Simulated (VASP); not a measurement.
# Ga2PN (R3m) in VASP: a series of runs

The runs below take Ga2PN through band structure, with PBEsol.

Program: VASP 6.6.1. These are calculated values, not measurements. Logs are shortened: lines on timing, memory, paths and dates and some standing lists are left out, and cuts for length are marked.

## 1. The cell of the first run

Symmetry: R3m, No. 160, trigonal system. The conventional cell has a = 3.508 Å, b = 3.508 Å, c = 17.485 Å, α = 90.00°, β = 90.00°, γ = 120.00°. Within 2.8 Å of Ga (site symmetry 3m) lie 3 N at 2.10 Å and 1 P at 2.34 Å. Ga (site symmetry 3m) has 1 N at 1.95 Å and 3 P at 2.25 Å within 2.6 Å. N (site symmetry 3m) has 4 Ga at 1.95 to 2.10 Å within 2.6 Å. Within 3.0 Å of P (site symmetry 3m) lie 4 Ga at 2.25 to 2.34 Å.

## 2. Band structure, PBEsol

INCAR reads:

```
PREC = Accurate
ENCUT = 520
EDIFF = 1E-7
ISMEAR = 0
SIGMA = 0.02
LREAL = F
LASPH = T
NELM = 100
ALGO = Normal
ISIF = 2
LWAVE = F
LCHARG = F
GGA = PS
NBANDS = 26
KPAR = 4
```

KPOINTS reads:

```
regular mesh
0
Gamma
  8 8 8
```

POSCAR reads:

```
Ga2PN                                   
1.0
    0.0000000000     -2.4805361939     -2.4805361939
   -2.4805361939      0.0000000000     -2.4805361939
    2.5381306184      2.5381306184     -5.0186668123
  Ga              N               P             
     2     1     1
Direct
     0.5108254847514331    0.5108254847514331    0.4675235457457009
     0.9869935657855927    0.9869935657855928    0.0390193026432211
     0.8754652160898818    0.8754652160898819    0.3736043517303540
     0.3767157333730921    0.3767157333730921    0.8698527998807239
```

KPOINTS_OPT reads:

```
path GLB1,BZGX,QFP1Z,LP
20
line-mode
reciprocal
 0.0000000000  0.0000000000  0.0000000000  G
 0.0000000000 -0.5000000000  0.0000000000  L

 0.0000000000 -0.5000000000  0.0000000000  L
 0.3750000000 -0.3125000000  0.1875000000  B1

 0.3125000000 -0.3125000000  0.5000000000  B
 0.0000000000  0.0000000000  0.5000000000  Z

 0.0000000000  0.0000000000  0.5000000000  Z
 0.0000000000  0.0000000000  0.0000000000  G

 0.0000000000  0.0000000000  0.0000000000  G
 0.3437500000 -0.3437500000  0.0000000000  X

 0.3437500000 -0.3125000000  0.3437500000  Q
 0.5000000000  0.0000000000  0.5000000000  F

 0.5000000000  0.0000000000  0.5000000000  F
 0.4687500000  0.0000000000  0.6562500000  P1

 0.4687500000  0.0000000000  0.6562500000  P1
 0.0000000000  0.0000000000  0.5000000000  Z

 0.0000000000 -0.5000000000  0.0000000000  L
 0.0000000000 -0.4687500000  0.3437500000  P
```

Potentials or basis: VASP PAW PBE potentials, release 64 (Ga_d, N, P).

Started as:

```
$ cat potpaw_PBE.64/Ga_d/POTCAR potpaw_PBE.64/N/POTCAR potpaw_PBE.64/P/POTCAR > POTCAR
$ mpirun -np 4 vasp_std > vasp.out
```

OUTCAR:

```text
PREC = Accurate
   ENCUT = 520
   EDIFF = 1E-7
   ISMEAR = 0
   LREAL = F
   LASPH = T
   NELM = 100
   ISIF = 2
   GGA = PS

 ion  position               nearest neighbor table
   1  0.511  0.511  0.468-   3 2.10   3 2.10   3 2.10   4 2.34
   2  0.987  0.987  0.039-   3 1.95   4 2.25   4 2.25   4 2.25
   3  0.875  0.875  0.374-   2 1.95   1 2.10   1 2.10   1 2.10
   4  0.377  0.377  0.870-   2 2.25   2 2.25   2 2.25   1 2.34

  LATTYP: Found a trigonal (rhomboedric) cell.
 ALAT       =     6.1701888662
 COS(alpha) =     0.8383803280

  Lattice vectors:

 A1 = (   2.5381306184,   5.0186668123,  -2.5381306184)
 A2 = (   5.0186668123,   2.5381306184,  -2.5381306184)
 A3 = (   2.5381306184,   2.5381306184,  -5.0186668123)

Analysis of symmetry for initial positions (statically):
=====================================================================
 Subroutine PRICEL returns:
 Original cell was already a primitive cell.

 Routine SETGRP: Setting up the symmetry group for a
 trigonal (rhombohedral) supercell.

 Subroutine GETGRP returns: Found  6 space group operations
 (whereof  6 operations were pure point group operations)
 out of a pool of 12 trial point group operations.

The static configuration has the point symmetry C_3v.

Analysis of symmetry for dynamics (positions and initial velocities):
=====================================================================
 Subroutine PRICEL returns:
 Original cell was already a primitive cell.

 Routine SETGRP: Setting up the symmetry group for a
 trigonal (rhombohedral) supercell.

 Subroutine GETGRP returns: Found  6 space group operations
 (whereof  6 operations were pure point group operations)
 out of a pool of 12 trial point group operations.

The dynamic configuration has the point symmetry C_3v.

 Subroutine INISYM returns: Found  6 space group operations
 (whereof  6 operations are pure point group operations),
 and found     1 'primitive' translations

----------------------------------------------------------------------------------------

                                     Primitive cell

  volume of cell :      62.1147

  direct lattice vectors                    reciprocal lattice vectors
     0.000000000 -2.480536194 -2.480536194     0.101359666 -0.301778979 -0.101359666
    -2.480536194  0.000000000 -2.480536194    -0.301778979  0.101359666 -0.101359666
     2.538130618  2.538130618 -5.018666812     0.099059646  0.099059646 -0.099059646

  length of vectors
     3.508007927  3.508007927  6.170188866     0.334092975  0.334092975  0.171576340

  position of ions in fractional coordinates (direct lattice)
     0.510825485  0.510825485  0.467523546
     0.986993566  0.986993566  0.039019303
     0.875465216  0.875465216  0.373604352
     0.376715733  0.376715733  0.869852800

  ion indices of the primitive-cell ions
   primitive index   ion index
                 1           1
                 2           2
                 3           3
                 4           4

----------------------------------------------------------------------------------------

 KPOINTS: regular mesh

Automatic generation of k-mesh.
 Grid dimensions read from file:
 generate k-points for:    8    8    8

 Generating k-lattice:

  Cartesian coordinates                     Fractional coordinates (reciprocal lattice)
     0.012669958 -0.037722372 -0.012669958     0.125000000  0.000000000  0.000000000
    -0.037722372  0.012669958 -0.012669958     0.000000000  0.125000000  0.000000000
     0.012382456  0.012382456 -0.012382456     0.000000000  0.000000000  0.125000000

  Length of vectors
     0.041761622  0.041761622  0.021447043

  Shift w.r.t. Gamma in fractional coordinates (k-lattice)
     0.000000000  0.000000000  0.000000000

 Subroutine IBZKPT returns following result:
 ===========================================

 Found     65 irreducible k-points:

 Following reciprocal coordinates:
            Coordinates               Weight
  0.000000  0.000000  0.000000      1.000000
  0.125000  0.000000  0.000000      6.000000
  0.250000  0.000000  0.000000      6.000000
  0.375000  0.000000  0.000000      6.000000
  0.500000  0.000000  0.000000      3.000000
  0.125000  0.125000  0.000000      6.000000
[... 16 lines left out ...]
  0.250000  0.000000  0.125000      6.000000
  0.375000  0.000000  0.125000      6.000000
 [... further k-points ...]
   k-points           NKPTS =     65   k-points in BZ     NKDIM =     65   number of bands    NBANDS=     26
   number of dos      NEDOS =    301   number of ions     NIONS =      4
   total plane-waves  NPLWV =  37632
   dimension x,y,z NGX =    28 NGY =   28 NGZ =   48
   dimension x,y,z NGXF=    56 NGYF=   56 NGZF=   96
   ions per type =               2   1   1
   NGX,Y,Z   is equivalent  to a cutoff of  13.27, 13.27, 12.93 a.u.
   NGXF,Y,Z  is equivalent  to a cutoff of  26.54, 26.54, 25.87 a.u.
 SYSTEM =  unknown system
   PREC   = accura    normal or accurate (medium, high low for compatibility)
   ISTART =      0    job   : 0-new  1-cont  2-samecut
   ICHARG =      2    charge: 1-file 2-atom 10-const
   ISPIN  =      1    spin polarized calculation?
   LNONCOLLINEAR =      F non collinear calculations
   LSORBIT =      F    spin-orbit coupling
   LASPH  =      T    aspherical Exc in radial PAW
   ENCUT  =  520.0 eV  38.22 Ry    6.18 a.u.   6.52  6.52 11.47*2*pi/ulx,y,z
   NELM   =    100;   NELMIN=  2; NELMDL= -5     # of ELM steps
   EDIFF  = 0.1E-06   stopping-criterion for ELM
   LREAL  =      F    real-space projection
   EDIFFG = 0.1E-05   stopping-criterion for IOM
   NSW    =      0    number of steps for IOM
   IBRION =     -1    ionic relax: 0-MD 1-quasi-New 2-CG
   NFREE  =      0    steps in history (QN), initial steepest desc. (CG)
   ISIF   =      2    stress and relaxation
   ISYM   =      2    0-nonsym 1-usesym 2-fastsym
   POTIM  = 0.5000    time-step for ionic-motion
   TEBEG  =    0.0;   TEEND  =   0.0 temperature during run
   PSTRESS=    0.0 pullay stress
   NELECT =      36.0000    total number of electrons
   NUPDOWN=      -1.0000    fix difference up-down
   EMIN   =  10.00;   EMAX   =-10.00  energy-range for DOS
   EFERMI =   0.00;   METHOD = LEGACY
   ISMEAR =     0;   SIGMA  =   0.02  broadening in eV -4-tet -1-fermi 0-gaus
   EFERMI_NEDOS =   21; number of points for ismear=-14 and -15
   IALGO  =     38    algorithm
   IMIX   =      4    mixing-type and parameters
     AMIX     =   0.40;   BMIX     =  1.00
     AMIX_MAG =   1.60;   BMIX_MAG =  1.00
  volume/ion in A,a.u.               =      15.53       104.79
  Fermi-wavevector in a.u.,A,eV,Ry     =   1.364932  2.579347 25.348173  1.863038
  Thomas-Fermi vector in A             =   2.491204
   LORBIT       =      0    0 simple, 1 ext, 2 COOP (PROOUT), +10 PAW based schemes
   GGA     = PS    functional components
   LHFCALC =     F    Hartree Fock is set to
   AEXX    =    0.0000 exact exchange contribution
   IVDW    =     0    specifies the selected vdW correction
   LEPSILON=     F    determine dielectric tensor
   LRPA    =     F    only Hartree local field effects (RPA)
 non-spin polarized calculation
 Gauss-broadening in eV      SIGMA  =   0.02
  energy-cutoff  :      520.00
  volume of cell :       62.11
 maximum number of plane-waves:      1719
 NGX is ok and might be reduce to    28
   NGX = 13   NGY = 13   NGZ = 23

 number of electron      35.9999996 magnetization

 Free energy of the ion-electron system (eV)
  ---------------------------------------------------
  ext. energy  EPLUGINS =         0.00000000
  ---------------------------------------------------
  free energy    TOTEN  =       -21.96042461 eV

  energy without entropy =      -21.96013645  energy(sigma->0) =      -21.96028053

 E-fermi :   5.9243     XC(G=0): -10.8524

 val. band max:        5.9239241882   @ k =   0.0000   0.0000   0.3750
 cond. band min:       5.9650552420   @ k =   0.0000   0.0000   0.2500
 fundamental gap:      0.0411310538
 Fermi energy:         5.9243127535

 k-point     1 :       0.0000    0.0000    0.0000
  band No.  band energies     occupation
      1     -10.4590      2.00000
      2      -9.4386      2.00000
      3      -9.4386      2.00000
      4      -9.4105      2.00000
      5      -9.3417      2.00000
      6      -9.3417      2.00000
[... 18 lines left out ...]
     25      12.0102      0.00000
     26      13.4070      0.00000

 k-point     2 :       0.1250    0.0000    0.0000
  band No.  band energies     occupation
      1     -10.4213      2.00000
      2      -9.4798      2.00000
      3      -9.4276      2.00000
      4      -9.3506      2.00000
      5      -9.3389      2.00000
      6      -9.3130      2.00000
[... 18 lines left out ...]
     25      12.4466      0.00000
     26      13.8671      0.00000

 k-point     3 :       0.2500    0.0000    0.0000
  band No.  band energies     occupation
      1     -10.3545      2.00000
      2      -9.4882      2.00000
      3      -9.4064      2.00000
      4      -9.3629      2.00000
      5      -9.3261      2.00000
      6      -9.1886      2.00000
[... 18 lines left out ...]
     25      13.8471      0.00000
     26      13.8886      0.00000

 k-point     4 :       0.3750    0.0000    0.0000
  band No.  band energies     occupation
      1     -10.3166      2.00000
      2      -9.4776      2.00000
      3      -9.3946      2.00000
      4      -9.3753      2.00000
      5      -9.3032      2.00000
      6      -9.1318      2.00000
[... 18 lines left out ...]
     25      14.0046      0.00000
     26      14.9879      0.00000

 k-point     5 :       0.5000    0.0000    0.0000
  band No.  band energies     occupation
      1     -10.3074      2.00000
      2      -9.4716      2.00000
      3      -9.3920      2.00000
      4      -9.3798      2.00000
      5      -9.2911      2.00000
      6      -9.1404      2.00000
[... 18 lines left out ...]
     25      13.8373      0.00000
     26      14.8171      0.00000

 k-point     6 :       0.1250    0.1250    0.0000
  band No.  band energies     occupation
      1     -10.4201      2.00000
      2      -9.4791      2.00000
      3      -9.4279      2.00000
      4      -9.3498      2.00000
      5      -9.3390      2.00000
      6      -9.3127      2.00000
[... 427 lines left out ...]
 k-point    21 :       0.5000    0.5000    0.0000
  band No.  band energies     occupation
      1     -10.3118      2.00000
      2      -9.4869      2.00000
      3      -9.3966      2.00000
      4      -9.3855      2.00000
      5      -9.2910      2.00000
      6      -9.1253      2.00000
[... 18 lines left out ...]
     25      15.4375      0.00000
     26      16.1129      0.00000

 k-point    22 :       0.0000    0.0000    0.1250
  band No.  band energies     occupation
      1     -10.4541      2.00000
      2      -9.4382      2.00000
      3      -9.4382      2.00000
      4      -9.4028      2.00000
      5      -9.3414      2.00000
      6      -9.3414      2.00000
[... 18 lines left out ...]
     25      12.0893      0.00000
     26      13.6288      0.00000

 k-point    23 :       0.2500    0.0000    0.1250
  band No.  band energies     occupation
      1     -10.3560      2.00000
      2      -9.4906      2.00000
      3      -9.4077      2.00000
      4      -9.3622      2.00000
      5      -9.3262      2.00000
      6      -9.1890      2.00000
[... 18 lines left out ...]
     25      13.9240      0.00000
     26      14.3996      0.00000

 k-point    24 :       0.3750    0.0000    0.1250
  band No.  band energies     occupation
      1     -10.3183      2.00000
      2      -9.4817      2.00000
      3      -9.3961      2.00000
      4      -9.3750      2.00000
      5      -9.3031      2.00000
      6      -9.1273      2.00000
[... 18 lines left out ...]
     25      15.0206      0.00000
     26      15.1105      0.00000

 [... further k-points ...]

------------------------ aborting loop because EDIFF is reached ----------------------------------------

  FORCE on cell =-STRESS in cart. coord.  units (eV):
  Direction    XX          YY          ZZ          XY          YZ          ZX
  --------------------------------------------------------------------------------------
  -------------------------------------------------------------------------------------
  Total        0.0442143      0.0442143      0.0442143      0.0263281     -0.0263281     -0.0263281
  in kB        1.1404582      1.1404582      1.1404582      0.6791027     -0.6791027     -0.6791027
  external PRESSURE =       1.1404582 kB  Pullay stress =       0.0000000 kB

 VOLUME and BASIS-vectors are now :
 -----------------------------------------------------------------------------
  energy-cutoff  :      520.00
  volume of cell :       62.11
      direct lattice vectors                 reciprocal lattice vectors
     0.000000000 -2.480536194 -2.480536194     0.101359666 -0.301778979 -0.101359666
    -2.480536194  0.000000000 -2.480536194    -0.301778979  0.101359666 -0.101359666
     2.538130618  2.538130618 -5.018666812     0.099059646  0.099059646 -0.099059646

 POSITION                                       TOTAL-FORCE (eV/Angst)
 -----------------------------------------------------------------------------------
     -0.08049     -0.08049     -4.88059        -0.007245     -0.007245      0.007245
     -2.34924     -2.34924     -5.09237         0.001113      0.001113     -0.001113
     -1.22337     -1.22337     -6.21824        -0.001974     -0.001974      0.001974
      1.27334      1.27334     -6.23442         0.008106      0.008106     -0.008106
 -----------------------------------------------------------------------------------
    total drift:                                0.000201      0.000201     -0.000192

  FREE ENERGIE OF THE ION-ELECTRON SYSTEM (eV)
  ---------------------------------------------------
  free  energy   TOTEN  =       -21.9604246083 eV

  energy  without entropy=      -21.9601364534  energy(sigma->0) =      -21.96028053
```

Run time: 2.2 min. Hardware: 4 MPI ranks of Intel Xeon Platinum 8488C (Sapphire Rapids), shared host; peak memory 0.28 GiB.

Results:

```yaml
Free_energy: -21.9604 eV
Pressure: 0.1 GPa
Largest_force: 0.014 eV/Å
Band_gap_along_the_path: zero within the smearing
```

Forces on the atoms (eV/Å):
```
Ga  -0.007 -0.007  0.007
Ga   0.001  0.001 -0.001
N   -0.002 -0.002  0.002
P    0.008  0.008 -0.008
```

Levels at the corners of the path, in eV from the Fermi level:
| point | band 15 | band 16 | band 17 | band 18 | band 19 | band 20 | band 21 | band 22 |
| --- | --- | --- | --- | --- | --- | --- | --- | --- |
| Γ | -2.78 | -1.52 | -1.08 | 0.15 | 0.15 | 3.96 | 4.99 | 4.99 |
| L | -4.52 | -4.19 | -3.81 | -1.88 | 1.96 | 2.96 | 3.24 | 4.74 |
| L | -4.52 | -4.19 | -3.81 | -1.88 | 1.96 | 2.96 | 3.24 | 4.74 |
| B1 | -5.25 | -4.55 | -3.53 | -2.79 | 2.15 | 2.86 | 3.71 | 5.97 |
| B | -5.25 | -4.55 | -3.53 | -2.79 | 2.15 | 2.86 | 3.71 | 5.97 |
| Z | -2.74 | -2.74 | -0.03 | -0.03 | 0.60 | 3.52 | 4.36 | 5.27 |
| Z | -2.74 | -2.74 | -0.03 | -0.03 | 0.60 | 3.52 | 4.36 | 5.27 |
| Γ | -2.78 | -1.52 | -1.08 | 0.15 | 0.15 | 3.96 | 4.99 | 4.99 |
| Γ | -2.78 | -1.52 | -1.08 | 0.15 | 0.15 | 3.96 | 4.99 | 4.99 |
| X | -5.41 | -4.49 | -3.63 | -2.82 | 2.13 | 3.32 | 3.59 | 5.50 |
| Q | -5.41 | -4.49 | -3.63 | -2.82 | 2.13 | 3.32 | 3.59 | 5.50 |
| F | -4.01 | -3.88 | -2.11 | -1.47 | 0.46 | 2.06 | 2.27 | 5.40 |
| F | -4.01 | -3.88 | -2.11 | -1.47 | 0.46 | 2.06 | 2.27 | 5.40 |
| P1 | -4.00 | -3.96 | -2.73 | -1.57 | 0.82 | 2.39 | 2.58 | 4.96 |
| P1 | -4.00 | -3.96 | -2.73 | -1.57 | 0.82 | 2.39 | 2.58 | 4.96 |
| Z | -2.74 | -2.74 | -0.03 | -0.03 | 0.60 | 3.52 | 4.36 | 5.27 |
| L | -4.52 | -4.19 | -3.81 | -1.88 | 1.96 | 2.96 | 3.24 | 4.74 |
| P | -4.00 | -3.96 | -2.73 | -1.57 | 0.82 | 2.39 | 2.58 | 4.96 |

Caveat: the PAW data sets were made with another functional, which shifts forces and pressure a little.

(Part 1 of 2 ends here.)
